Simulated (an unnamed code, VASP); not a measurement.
**AlN: VASP beside the unnamed code**

```
CELL_PARAMETERS angstrom
-1.63784 2.83682 0.00000
0.00000 0.00000 4.10063
4.91352 2.83682 0.00000
ATOMIC_POSITIONS crystal
Al 0.44829 0.75000 0.17467
Al 0.00000 0.75000 0.66667
Al 0.00000 0.25000 0.33333
Al 0.50000 0.25000 0.83333
N 0.50000 0.25000 0.16667
N 0.00000 0.25000 0.66667
N 0.00000 0.75000 0.33333
N 0.50000 0.75000 0.83333
```

Alike in both runs: task single point; functional LDA; k mesh 8 × 6 × 4; occupations gaussian, width 0.05 eV; no spin polarisation.

|  | VASP | unnamed code |
| --- | --- | --- |
| version | VASP 6.6.1 | unnamed code |
| potentials or method | VASP PAW LDA potentials, release 64 (Al, N), cutoff 520 eV | scalar-relativistic, plane waves, PAW |
| valence electrons in the cell | 32 | 32 |

The unnamed code gave:

```
gap on the k mesh at the Fermi level (eV)                     : 3.58
least direct gap on the mesh (eV)                             : 3.58
pressure (GPa)                                                : 1.6
traceless stress, the component that is largest in VASP (GPa) : 4.20
rms of the force components (eV/Å)                            : 1.048
```

Problem. Estimate VASP's values.

Solution. gap on the k mesh at the Fermi level (eV): 3.59; least direct gap on the mesh (eV): 3.59; pressure (GPa): 2.3; traceless stress, the component that is largest in VASP (GPa): 4.40; rms of the force components (eV/Å): 1.067.

LDA's correlation is that of Perdew and Zunger in VASP and of Perdew and Wang (1992) in the unnamed code. Atom by atom the forces differ by 0.020 eV/Å (rms over components).

Run times:

- unnamed code: 17 s of wall time on 2 threads of an Arm Neoverse N1, started by `dft run input.yaml --threads 2 --pin off --max-ram 4096MiB --backend cpu --events-out ev --progress --plain --runs-dir out`.

Each time is that of a single run on a shared host, so it is rough. A time includes anything else that the run computed. The unnamed code was a development build. These times show the scale of the cost.
